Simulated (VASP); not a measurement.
# SnO2 in VASP: further runs

The runs below take SnO2 through single point, with LDA.

All numbers are computed with VASP 6.6.1; they aren't measurements. Logs are shortened: lines on timing, memory, paths and dates and some standing lists are left out, and cuts for length are marked.

### 1 The cell of the first run

The typed cell holds 6 atoms: a = 4.720 Å, b = 4.721 Å, c = 3.189 Å, α = 90.00°, β = 90.00°, γ = 90.00°.

### 2 Single point, LDA (atoms displaced along several vibrational modes)

File INCAR:

```
SYSTEM = SnO2
PREC = Accurate
ENCUT = 520
EDIFF = 1E-7
ISMEAR = 0
SIGMA = 0.05
LREAL = .False.
LASPH = .True.
NELM = 60
ALGO = Normal
ISIF = 2
LWAVE = .False.
LCHARG = .False.
NBANDS = 35
```

File KPOINTS:

```
regular mesh
0
Gamma
  6 6 8
  0 0 0
```

File POSCAR:

```
SnO2
1.0
    4.7201335122      0.0000000000      0.0000000000
    0.0000000000      4.7206343096      0.0000000000
    0.0000000000      0.0000000000      3.1888226875
Sn O
2 4
Direct
    0.5043370621      0.5050091299      0.5000000000
   -0.0043459583      0.0050168105      0.0000000000
    0.2817397811      0.3278487220      0.0000000000
    0.7496803014      0.1349558476      0.5000000000
    0.2182932229      0.8278771306      0.5000000000
    0.7503527026      0.6349274389      0.0000000000
```

Potentials or basis: VASP PAW LDA potentials, release 64 (Sn_d, O).

Run with:

```
cat potpaw_LDA.64/Sn_d/POTCAR potpaw_LDA.64/O/POTCAR > POTCAR
mpirun -np 1 vasp_std > vasp.out
```

OUTCAR:

```text
SYSTEM = SnO2
   PREC = Accurate
   ENCUT = 520
   EDIFF = 1E-7
   ISMEAR = 0
   LREAL = .False.
   LASPH = .True.
   NELM = 60
   ISIF = 2

 ion  position               nearest neighbor table
   1  0.504  0.505  0.500-   5 2.04   6 2.07   6 2.07   3 2.08   3 2.08   4 2.10   2 3.67   2 3.67
                             2 3.67   2 3.67   2 3.73   2 3.73   2 3.73   2 3.73
   2  0.996  0.005  0.000-   3 2.04   4 2.07   4 2.07   5 2.08   5 2.08   6 2.10   1 3.67   1 3.67
                             1 3.67   1 3.67   1 3.73   1 3.73   1 3.73   1 3.73
   3  0.282  0.328  0.000-   2 2.04   1 2.08   1 2.08
   4  0.750  0.135  0.500-   2 2.07   2 2.07   1 2.10
   5  0.218  0.828  0.500-   1 2.04   2 2.08   2 2.08
   6  0.750  0.635  0.000-   1 2.07   1 2.07   2 2.10

  LATTYP: Found a simple orthorhombic cell.
 ALAT       =     3.1888226875
 B/A-ratio  =     1.4802119700
 C/A-ratio  =     1.4803690177

  Lattice vectors:

 A1 = (   0.0000000000,   0.0000000000,   3.1888226875)
 A2 = (   4.7201335122,   0.0000000000,   0.0000000000)
 A3 = (   0.0000000000,   4.7206343096,   0.0000000000)

Analysis of symmetry for initial positions (statically):
=====================================================================
 Subroutine PRICEL returns:
 Original cell was already a primitive cell.

 Routine SETGRP: Setting up the symmetry group for a
 simple orthorhombic supercell.

 Subroutine GETGRP returns: Found  2 space group operations
 (whereof  2 operations were pure point group operations)
 out of a pool of  8 trial point group operations.

The static configuration has the point symmetry C_1h.

Analysis of symmetry for dynamics (positions and initial velocities):
=====================================================================
 Subroutine PRICEL returns:
 Original cell was already a primitive cell.

 Routine SETGRP: Setting up the symmetry group for a
 simple orthorhombic supercell.

 Subroutine GETGRP returns: Found  2 space group operations
 (whereof  2 operations were pure point group operations)
 out of a pool of  8 trial point group operations.

The dynamic configuration has the point symmetry C_1h.

 Subroutine INISYM returns: Found  2 space group operations
 (whereof  2 operations are pure point group operations),
 and found     1 'primitive' translations

----------------------------------------------------------------------------------------

                                     Primitive cell

  volume of cell :      71.0534

  direct lattice vectors                    reciprocal lattice vectors
     4.720133512  0.000000000  0.000000000     0.211858414  0.000000000  0.000000000
     0.000000000  4.720634310  0.000000000     0.000000000  0.211835939  0.000000000
     0.000000000  0.000000000  3.188822688     0.000000000  0.000000000  0.313595360

  length of vectors
     4.720133512  4.720634310  3.188822688     0.211858414  0.211835939  0.313595360

  position of ions in fractional coordinates (direct lattice)
     0.504337062  0.505009130  0.500000000
     0.995654042  0.005016811  0.000000000
     0.281739781  0.327848722  0.000000000
     0.749680301  0.134955848  0.500000000
     0.218293223  0.827877131  0.500000000
     0.750352703  0.634927439  0.000000000

  ion indices of the primitive-cell ions
   primitive index   ion index
                 1           1
                 2           2
                 3           3
                 4           4
                 5           5
                 6           6

----------------------------------------------------------------------------------------

 KPOINTS: regular mesh

Automatic generation of k-mesh.
 Grid dimensions read from file:
 generate k-points for:    6    6    8

 Generating k-lattice:

  Cartesian coordinates                     Fractional coordinates (reciprocal lattice)
     0.035309736  0.000000000  0.000000000     0.166666667  0.000000000  0.000000000
     0.000000000  0.035305990  0.000000000     0.000000000  0.166666667  0.000000000
     0.000000000  0.000000000  0.039199420     0.000000000  0.000000000  0.125000000

  Length of vectors
     0.035309736  0.035305990  0.039199420

  Shift w.r.t. Gamma in fractional coordinates (k-lattice)
     0.000000000  0.000000000  0.000000000

 Subroutine IBZKPT returns following result:
 ===========================================

 Found    100 irreducible k-points:

 Following reciprocal coordinates:
            Coordinates               Weight
  0.000000  0.000000  0.000000      1.000000
  0.166667  0.000000  0.000000      2.000000
  0.333333  0.000000  0.000000      2.000000
  0.500000  0.000000  0.000000      1.000000
  0.000000  0.166667  0.000000      2.000000
  0.166667  0.166667  0.000000      2.000000
[... 16 lines left out ...]
  0.333333  0.000000  0.125000      4.000000
  0.500000  0.000000  0.125000      2.000000
 [... further k-points ...]
   k-points           NKPTS =    100   k-points in BZ     NKDIM =    100   number of bands    NBANDS=     35
   number of dos      NEDOS =    301   number of ions     NIONS =      6
   total plane-waves  NPLWV =  31104
   dimension x,y,z NGX =    36 NGY =   36 NGZ =   24
   dimension x,y,z NGXF=    72 NGYF=   72 NGZF=   48
   ions per type =               2   4
   NGX,Y,Z   is equivalent  to a cutoff of  12.68, 12.68, 12.51 a.u.
   NGXF,Y,Z  is equivalent  to a cutoff of  25.36, 25.36, 25.02 a.u.
 SYSTEM =  SnO2
   PREC   = accura    normal or accurate (medium, high low for compatibility)
   ISTART =      0    job   : 0-new  1-cont  2-samecut
   ICHARG =      2    charge: 1-file 2-atom 10-const
   ISPIN  =      1    spin polarized calculation?
   LNONCOLLINEAR =      F non collinear calculations
   LSORBIT =      F    spin-orbit coupling
   LASPH  =      T    aspherical Exc in radial PAW
   ENCUT  =  520.0 eV  38.22 Ry    6.18 a.u.   8.78  8.78  5.93*2*pi/ulx,y,z
   NELM   =     60;   NELMIN=  2; NELMDL= -5     # of ELM steps
   EDIFF  = 0.1E-06   stopping-criterion for ELM
   LREAL  =      F    real-space projection
   EDIFFG = 0.1E-05   stopping-criterion for IOM
   NSW    =      0    number of steps for IOM
   IBRION =     -1    ionic relax: 0-MD 1-quasi-New 2-CG
   NFREE  =      0    steps in history (QN), initial steepest desc. (CG)
   ISIF   =      2    stress and relaxation
   ISYM   =      2    0-nonsym 1-usesym 2-fastsym
   POTIM  = 0.5000    time-step for ionic-motion
   TEBEG  =    0.0;   TEEND  =   0.0 temperature during run
   PSTRESS=    0.0 pullay stress
   NELECT =      52.0000    total number of electrons
   NUPDOWN=      -1.0000    fix difference up-down
   EMIN   =  10.00;   EMAX   =-10.00  energy-range for DOS
   EFERMI =   0.00;   METHOD = LEGACY
   ISMEAR =     0;   SIGMA  =   0.05  broadening in eV -4-tet -1-fermi 0-gaus
   EFERMI_NEDOS =   21; number of points for ismear=-14 and -15
   IALGO  =     38    algorithm
   IMIX   =      4    mixing-type and parameters
     AMIX     =   0.40;   BMIX     =  1.00
     AMIX_MAG =   1.60;   BMIX_MAG =  1.00
  volume/ion in A,a.u.               =      11.84        79.92
  Fermi-wavevector in a.u.,A,eV,Ry     =   1.475302  2.787917 29.613299  2.176516
  Thomas-Fermi vector in A             =   2.589968
   LORBIT       =      0    0 simple, 1 ext, 2 COOP (PROOUT), +10 PAW based schemes
   GGA     = CA    functional components
   LHFCALC =     F    Hartree Fock is set to
   AEXX    =    0.0000 exact exchange contribution
   IVDW    =     0    specifies the selected vdW correction
   LEPSILON=     F    determine dielectric tensor
   LRPA    =     F    only Hartree local field effects (RPA)
 non-spin polarized calculation
 Gauss-broadening in eV      SIGMA  =   0.05
  energy-cutoff  :      520.00
  volume of cell :       71.05
 maximum number of plane-waves:      1933
 NGX is ok and might be reduce to    36

 number of electron      52.0000000 magnetization

 Free energy of the ion-electron system (eV)
  ---------------------------------------------------
  ext. energy  EPLUGINS =         0.00000000
  ---------------------------------------------------
  free energy    TOTEN  =       -42.06760254 eV

  energy without entropy =      -42.06760254  energy(sigma->0) =      -42.06760254

 E-fermi :   5.9897     XC(G=0): -11.8759

 val. band max:        5.6965540336   @ k =   0.3333   0.0000   0.0000
 cond. band min:       7.1318062356   @ k =   0.0000   0.0000   0.0000
 fundamental gap:      1.4352522020
 Fermi energy:         5.9896621585

 k-point     1 :       0.0000    0.0000    0.0000
  band No.  band energies     occupation
      1     -14.9767      2.00000
      2     -14.2608      2.00000
      3     -14.0360      2.00000
      4     -14.0055      2.00000
      5     -13.9891      2.00000
      6     -13.9188      2.00000
[... 27 lines left out ...]
     34      17.3020      0.00000
     35      18.5509      0.00000

 k-point     2 :       0.1667    0.0000    0.0000
  band No.  band energies     occupation
      1     -14.9357      2.00000
      2     -14.3055      2.00000
      3     -14.0340      2.00000
      4     -14.0029      2.00000
      5     -13.9880      2.00000
      6     -13.9555      2.00000
[... 27 lines left out ...]
     34      17.8380      0.00000
     35      18.5809      0.00000

 k-point     3 :       0.3333    0.0000    0.0000
  band No.  band energies     occupation
      1     -14.8180      2.00000
      2     -14.4472      2.00000
      3     -14.0285      2.00000
      4     -13.9967      2.00000
      5     -13.9962      2.00000
      6     -13.9865      2.00000
[... 27 lines left out ...]
     34      18.5093      0.00000
     35      18.9067      0.00000

 k-point     4 :       0.5000    0.0000    0.0000
  band No.  band energies     occupation
      1     -14.6470      2.00000
      2     -14.6359      2.00000
      3     -14.0228      2.00000
      4     -14.0117      2.00000
      5     -13.9925      2.00000
      6     -13.9868      2.00000
[... 27 lines left out ...]
     34      18.2345      0.00000
     35      19.1763      0.00000

 k-point     5 :       0.0000    0.1667    0.0000
  band No.  band energies     occupation
      1     -14.9366      2.00000
      2     -14.3061      2.00000
      3     -14.0352      2.00000
      4     -14.0024      2.00000
      5     -13.9882      2.00000
      6     -13.9524      2.00000
[... 638 lines left out ...]
 k-point    22 :       0.1667    0.0000    0.1250
  band No.  band energies     occupation
      1     -14.8715      2.00000
      2     -14.2679      2.00000
      3     -14.1398      2.00000
      4     -14.1096      2.00000
      5     -13.9990      2.00000
      6     -13.9293      2.00000
[... 27 lines left out ...]
     34      17.9377      0.00000
     35      18.5285      0.00000

 k-point    23 :       0.3333    0.0000    0.1250
  band No.  band energies     occupation
      1     -14.7680      2.00000
      2     -14.4298      2.00000
      3     -14.1418      2.00000
      4     -14.1069      2.00000
      5     -13.9813      2.00000
      6     -13.9387      2.00000
[... 27 lines left out ...]
     34      18.2587      0.00000
     35      18.6457      0.00000

 k-point    24 :       0.5000    0.0000    0.1250
  band No.  band energies     occupation
      1     -14.6144      2.00000
      2     -14.6083      2.00000
      3     -14.1431      2.00000
      4     -14.1070      2.00000
      5     -13.9591      2.00000
      6     -13.9584      2.00000
[... 27 lines left out ...]
     34      17.9176      0.00000
     35      19.1138      0.00000

 [... further k-points ...]

------------------------ aborting loop because EDIFF is reached ----------------------------------------

  FORCE on cell =-STRESS in cart. coord.  units (eV):
  Direction    XX          YY          ZZ          XY          YZ          ZX
  --------------------------------------------------------------------------------------
  -------------------------------------------------------------------------------------
  Total       -1.6077325     -0.8870140     -1.0398733     -0.0000006      0.0000000      0.0000000
  in kB      -36.2526158    -20.0011993    -23.4480113     -0.0000142      0.0000000      0.0000000
  external PRESSURE =     -26.5672755 kB  Pullay stress =       0.0000000 kB

 VOLUME and BASIS-vectors are now :
 -----------------------------------------------------------------------------
  energy-cutoff  :      520.00
  volume of cell :       71.05
      direct lattice vectors                 reciprocal lattice vectors
     4.720133512  0.000000000  0.000000000     0.211858414  0.000000000  0.000000000
     0.000000000  4.720634310  0.000000000     0.000000000  0.211835939  0.000000000
     0.000000000  0.000000000  3.188822688     0.000000000  0.000000000  0.313595360

 POSITION                                       TOTAL-FORCE (eV/Angst)
 -----------------------------------------------------------------------------------
      2.38054      2.38396      1.59441        -0.084303     -0.521055      0.000000
      4.69962      0.02368      0.00000         0.085484     -0.522208      0.000000
      1.32985      1.54765      0.00000         0.196854      0.171549      0.000000
      3.53859      0.63708      1.59441         0.534789      0.349930      0.000000
      1.03037      3.90811      1.59441        -0.197377      0.170969      0.000000
      3.54176      2.99726      0.00000        -0.535446      0.350815      0.000000
 -----------------------------------------------------------------------------------
    total drift:                               -0.000003     -0.000158     -0.000003

  FREE ENERGIE OF THE ION-ELECTRON SYSTEM (eV)
  ---------------------------------------------------
  free  energy   TOTEN  =       -42.0676025377 eV

  energy  without entropy=      -42.0676025377  energy(sigma->0) =      -42.06760254
```

Run time: 7.3 min. Hardware: 1 thread of Intel Xeon 8259CL, shared host; peak memory 0.26 GiB.

Results:

```yaml
Free_energy: -42.0676 eV
Pressure: -2.7 GPa
Largest_force: 0.640 eV/Å
Band_gap_on_the_k_mesh: 1.44 eV (least direct gap 1.47 eV)
```

Forces on the atoms (eV/Å):
```
Sn  -0.084 -0.521  0.000
Sn   0.085 -0.522  0.000
O    0.197  0.172  0.000
O    0.535  0.350  0.000
O   -0.197  0.171  0.000
O   -0.535  0.351  0.000
```

Caveat: the cell differs from its parent crystal (atoms displaced along several vibrational modes); spin-orbit coupling is left out, which moves the levels of the heavy elements. A k mesh can miss the band edges.

### 3 Single point, LDA (atoms displaced along several vibrational modes)

File INCAR:

```
PREC = Accurate ; ENCUT = 520
EDIFF = 1E-6 ; ISMEAR = 0
SIGMA = 0.05 ; LREAL = False
LASPH = True ; NELM = 60
ALGO = Normal ; ISIF = 2
LWAVE = False ; LCHARG = True
GGA = CA ; LELF = True
LVHAR = True ; NBANDS = 35
```

File KPOINTS:

```
Automatic mesh
0
Gamma
  6 6 8
```

File POSCAR:

```
SnO2
1.0
    4.7201335122      0.0000000000      0.0000000000
    0.0000000000      4.7206343096      0.0000000000
    0.0000000000      0.0000000000      3.1888226875
Sn O
2 4
Direct
    0.5043370621      0.5050091299      0.5000000000
   -0.0043459583      0.0050168105      0.0000000000
    0.3086004513      0.3009916232      0.0000000000
    0.7765409716      0.1618129464      0.5000000000
    0.1914325527      0.8010200318      0.5000000000
    0.7234920324      0.6617845377      0.0000000000
```

Potentials or basis: VASP PAW LDA potentials, release 64 (Sn_d, O).

Run with:

```
cat potpaw_LDA.64/Sn_d/POTCAR potpaw_LDA.64/O/POTCAR > POTCAR
mpirun -np 1 vasp_std > vasp.out
```

Wall time 6 min (1 thread of Intel Xeon 8259CL, shared host); peak memory 0.26 GiB.

The run converged. Its results:

```
Free energy            : -42.1784 eV
Pressure               : 0.5 GPa
Largest force          : 0.605 eV/Å
Band gap on the k mesh : 1.25 eV
```

Forces on the atoms (eV/Å):
```
Sn  -0.327 -0.507  0.000
Sn   0.328 -0.508  0.000
O   -0.170  0.220  0.000
O    0.203  0.287  0.000
O    0.170  0.220  0.000
O   -0.204  0.288  0.000
```

Stress tensor (GPa, compression positive):
```
0.11 0.00 0.00
0.00 0.15 0.00
0.00 0.00 1.33
```

Levels at points of the mesh, in eV from the valence-band top:
```tsv
k point	band 22	band 23	band 24	band 25	band 26	band 27	band 28	band 29	band 30	band 31
(0.00, 0.00, 0.00)	-1.23	-1.18	-0.74	-0.73	0.00	1.25	5.55	6.13	6.57	9.99
(0.50, 0.00, 0.00)	-1.84	-1.31	-1.03	-0.53	-0.53	4.21	4.34	6.60	6.69	10.17
(0.00, 0.50, 0.00)	-2.13	-1.15	-1.15	-0.62	-0.62	4.41	4.41	7.12	7.12	10.63
(0.50, 0.50, 0.00)	-2.02	-1.29	-1.29	-0.85	-0.85	4.72	4.72	7.34	7.34	10.74
(0.00, 0.00, 0.50)	-2.67	-1.69	-1.69	-1.19	-1.19	6.00	6.00	9.34	9.34	10.23
(0.50, 0.00, 0.50)	-1.91	-0.99	-0.99	-0.71	-0.71	6.27	6.27	7.97	7.97	10.41
(0.00, 0.50, 0.50)	-1.60	-1.19	-1.19	-0.59	-0.59	6.19	6.19	7.87	7.87	10.95
(0.50, 0.50, 0.50)	-2.34	-0.99	-0.99	-0.72	-0.72	4.72	4.72	8.58	8.58	10.64
```

Caveat: the cell differs from its parent crystal (atoms displaced along several vibrational modes); spin-orbit coupling is left out, which moves the levels of the heavy elements.

### 4 Single point, LDA (atoms displaced along several vibrational modes)

File INCAR:

```
SYSTEM = SnO2
ALGO = Normal ; EDIFF = 1E-7
ENCUT = 520 ; ISIF = 2
ISMEAR = 0 ; LASPH = .TRUE.
LCHARG = .FALSE. ; LREAL = .FALSE.
LWAVE = .FALSE. ; NBANDS = 35
NELM = 60 ; PREC = Accurate
SIGMA = 0.05
```

File KPOINTS:

```
k-points
0
G
  6 6 8
  0 0 0
```

File POSCAR:

```
SnO2
1.0
    4.7201335122      0.0000000000      0.0000000000
    0.0000000000      4.7206343096      0.0000000000
    0.0000000000      0.0000000000      3.1888226875
Sn O
2 4
Direct
    0.5043370621      0.5050091299      0.5000000000
   -0.0043459583      0.0050168105      0.0000000000
    0.2951776066      0.3144126831      0.0000000000
    0.7631181270      0.1483918864      0.5000000000
    0.2048553974      0.8144410918      0.5000000000
    0.7369148771      0.6483634777      0.0000000000
```

Run with:

```
cat potpaw_LDA.64/Sn_d/POTCAR potpaw_LDA.64/O/POTCAR > POTCAR
mpirun -np 1 vasp_std > vasp.out
```

It took 7.2 min on 1 thread of Intel Xeon 8259CL, shared host; peak memory 0.26 GiB.

It converged, with:

- Free energy: -42.1482 eV
- Pressure: -0.8 GPa
- Largest force: 0.548 eV/Å
- Band gap on the k mesh: 1.36 eV

Forces in eV/Å, atoms in the order of the input:
```
Sn  -0.200 -0.509  0.000
Sn   0.201 -0.510  0.000
O   -0.019  0.204  0.000
O    0.319  0.305  0.000
O    0.018  0.204  0.000
O   -0.320  0.306  0.000
```

Stress tensor (GPa, compression positive):
```
-1.51  0.00  0.00
 0.00 -0.59  0.00
 0.00  0.00 -0.17
```

Levels at points of the mesh, in eV from the valence-band top:
```csv
k point,band 22,band 23,band 24,band 25,band 26,band 27,band 28,band 29,band 30,band 31
"(0.00, 0.00, 0.00)",-1.13,-1.00,-0.58,-0.54,0.00,1.36,5.67,6.25,6.67,10.26
"(0.50, 0.00, 0.00)",-1.60,-1.15,-0.92,-0.31,-0.29,4.12,4.34,6.45,6.63,10.33
"(0.00, 0.50, 0.00)",-2.07,-1.02,-1.02,-0.53,-0.53,4.53,4.53,7.44,7.44,10.54
"(0.50, 0.50, 0.00)",-1.93,-1.17,-1.17,-0.66,-0.66,4.80,4.80,7.38,7.38,10.79
"(0.00, 0.00, 0.50)",-2.57,-1.57,-1.57,-0.96,-0.96,6.00,6.00,9.37,9.37,10.29
"(0.50, 0.00, 0.50)",-1.88,-0.83,-0.82,-0.65,-0.65,6.30,6.30,8.11,8.11,10.38
"(0.00, 0.50, 0.50)",-1.31,-1.13,-1.13,-0.43,-0.43,6.14,6.14,7.82,7.82,11.14
"(0.50, 0.50, 0.50)",-2.21,-0.87,-0.87,-0.55,-0.55,4.79,4.79,8.70,8.70,10.72
```

Caveat: the cell differs from its parent crystal (atoms displaced along several vibrational modes); spin-orbit coupling is left out, which moves the levels of the heavy elements.

### 5 The runs side by side

```tsv
cell	gap on the mesh (eV)	pressure (GPa)	largest force (eV/Å)
as given, atomic positions A	1.44	-2.7	0.64
as given, atomic positions B	1.25	0.5	0.60
as given, atomic positions C	1.36	-0.8	0.55
```

Alike in all rows: task single point; level LDA; potentials or basis VASP PAW LDA potentials, release 64 (Sn_d, O); no spin polarisation; k mesh 6 × 6 × 8; cutoff (eV) 520; smearing gaussian 0.05 eV.

Caveats: spin-orbit coupling is left out, which moves the levels of the heavy elements.

Total energies depend on the potentials used, so only differences within one code and one set of settings carry meaning.
